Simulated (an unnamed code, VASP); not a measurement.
**Mn2RuN3: VASP beside the unnamed code**

```
Mn Ru N
1.0
     3.76443    0.00000    0.00000
    -1.88221    3.26009    0.00000
     0.00000    0.00000    7.09593
Mn Ru N
2 1 3
Cartesian
  0.0000 2.1734 3.5480
  0.0000 2.1734 0.0000
  1.8822 1.0867 3.5480
  0.0000 2.1734 1.8100
  0.0000 2.1734 5.2859
  1.8822 1.0867 0.0000
```

Alike in both runs: functional PBE; k mesh 6 × 6 × 2; occupations gaussian, width 0.1 eV; collinear spin.

The unnamed code relaxed the structure, and its values are those at the end. VASP's run is a single point on that final structure, the one shown.

```csv
,VASP,unnamed code
version,VASP 6.6.1,unnamed code
potentials or method,"VASP PAW PBE potentials, release 64 (Mn_pv, Ru_pv, N)","scalar-relativistic, plane waves, PAW"
plane-wave cutoff (eV),520,420
valence electrons in the cell,55,61
```

The unnamed code gave:

- gap on the k mesh at the Fermi level (eV): none
- pressure (GPa): 0.0
- rms of the force components (eV/Å): 0.001
- net moment per atom (μB): 0.41
- size of the moment on the site where the two differ most (μB): 2.25

Task: Which values does VASP return?

Result: gap on the k mesh at the Fermi level (eV): none; pressure (GPa): -4.9; rms of the force components (eV/Å): 0.247; net moment per atom (μB): 0.23; size of the moment on the site where the two differ most (μB): 0.08.

The net moments are unlike, so the other rows may belong to different states. Site moments also hang on the region over which each program counts them. A gap of «none» marks a metal or a gap that the smearing closes. VASP's potentials hold 55 valence electrons a cell and the unnamed code's 61, so a difference there can come from the potentials and not from the codes.

The k mesh is coarse, so the values compare programs but aren't converged.

Run times:

|  | VASP | unnamed code |
| --- | --- | --- |
| wall time | not given | 77 s |
| run on | 1 core | 1 thread |
| processor | AMD EPYC 7R13 (Zen 3) | Intel Xeon 6975P-C (Granite Rapids) |
| launch command | `mpirun -np 1 vasp_std > vasp.out` | `dft run input.yaml --threads 1 --pin off --max-ram 2560MiB --backend cpu --events-out ev --progress --plain --runs-dir out` |

Each time is that of a single run on a host shared with other jobs, which can slow it. The unnamed code's time covers its whole relaxation, of 10 steps. The unnamed code was a development build. These times show the scale of the cost.
